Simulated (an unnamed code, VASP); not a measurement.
Mo: VASP beside the unnamed code

```
Mo
1.0
    -1.58061    1.58061    1.58061
     1.58061   -1.58061    1.58061
     1.58061    1.58061   -1.58061
Mo
1
Direct
  0.00000 0.00000 0.00000
```

Alike in both runs: functional PBE; k mesh 32 × 32 × 32; occupations gaussian, width 0.3 eV; no spin polarisation.

The unnamed code relaxed the structure, and its values are those at the end. VASP's run is a single point on that final structure, the one shown.

|  | VASP | unnamed code |
| --- | --- | --- |
| version | VASP 6.6.1 | unnamed code |
| potentials or method | VASP PAW PBE potentials, release 64 (Mo_sv) | scalar-relativistic, plane waves, PAW |
| plane-wave cutoff (eV) | 520 | 420 |
| valence electrons in the cell | 14 | 14 |

The unnamed code gave:

```
gap on the k mesh at the Fermi level (eV) : none
pressure (GPa)                            : 0.0
```

Question: What did VASP give for the same quantities?

Answer: gap on the k mesh at the Fermi level (eV): none; pressure (GPa): 0.5.

A gap of «none» marks a metal or a gap that the smearing closes.

How long it took:

|  | VASP | unnamed code |
| --- | --- | --- |
| wall time | not given | 8.5 s |
| run on | 1 core | 4 threads |
| processor | Intel Xeon Platinum 8259CL (Skylake/Cascade Lake) | Arm Neoverse V2 |
| launch command | `mpirun -np 1 vasp_std > vasp.out` | `dft run input.yaml --threads 4 --pin off --max-ram 10240MiB --backend cpu --events-out ev --progress --plain --runs-dir out` |

Each run was timed once on a host shared with other jobs, which can slow it. The unnamed code's time covers its whole relaxation, of 4 steps. The unnamed code was a development build. These times show the scale of the cost.
